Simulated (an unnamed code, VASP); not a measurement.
# One calculation of ZnO, two programs

```
Zn O
1.0
     3.24931    0.00000    0.00000
    -1.62465    2.81398    0.00000
     0.00000    0.00000    5.20571
Zn O
2 2
Direct
  0.66667 0.33333 0.00000
  0.33333 0.66667 0.50000
  0.33333 0.66667 0.87901
  0.66667 0.33333 0.37901
```

Alike in both runs: task single point; functional PBE; k mesh 9 × 9 × 5; occupations gaussian, width 0.021 eV; no spin polarisation.

```csv
,VASP,unnamed code
version,VASP 6.6.1,unnamed code
potentials or method,"VASP PAW PBE potentials, release 64 (Zn, O_h)",unnamed-code PAW
plane-wave cutoff (eV),1340,420
valence electrons in the cell,36,36
```

The unnamed code gave:

* gap on the k mesh at the Fermi level (eV): 0.80
* least direct gap on the mesh (eV): 0.80
* pressure (GPa): 4.9
* traceless stress, the component that is largest in VASP (GPa): 1.14
* rms of the force components (eV/Å): 0.040

Q: Estimate VASP's values.

A: gap on the k mesh at the Fermi level (eV): 0.79; least direct gap on the mesh (eV): 0.79; pressure (GPa): 5.8; traceless stress, the component that is largest in VASP (GPa): 1.16; rms of the force components (eV/Å): 0.042.

Atom by atom the forces differ by 0.002 eV/Å (rms over components).

Noted on the unnamed code's run: odd divisions of the mesh miss points on the zone boundary, where band edges often lie, so the gap on the mesh can be too wide.

Cost of the runs:

|  | VASP | unnamed code |
| --- | --- | --- |
| wall time | not given | 4.4 s |
| run on | 1 core | 2 threads |
| processor | Intel Xeon Platinum 8488C (Sapphire Rapids) | Intel Xeon at 2.5 GHz (Skylake/Cascade Lake) |
| launch command | `mpirun -np 1 vasp_std > vasp.out` | `dft run input.yaml --threads 2 --pin off --max-ram 5632MiB --backend cpu --events-out ev --progress --plain --runs-dir out` |

Each run was timed once on a host shared with other jobs, which can slow it. A run may also have computed things that aren't shown. The unnamed code was a development build.
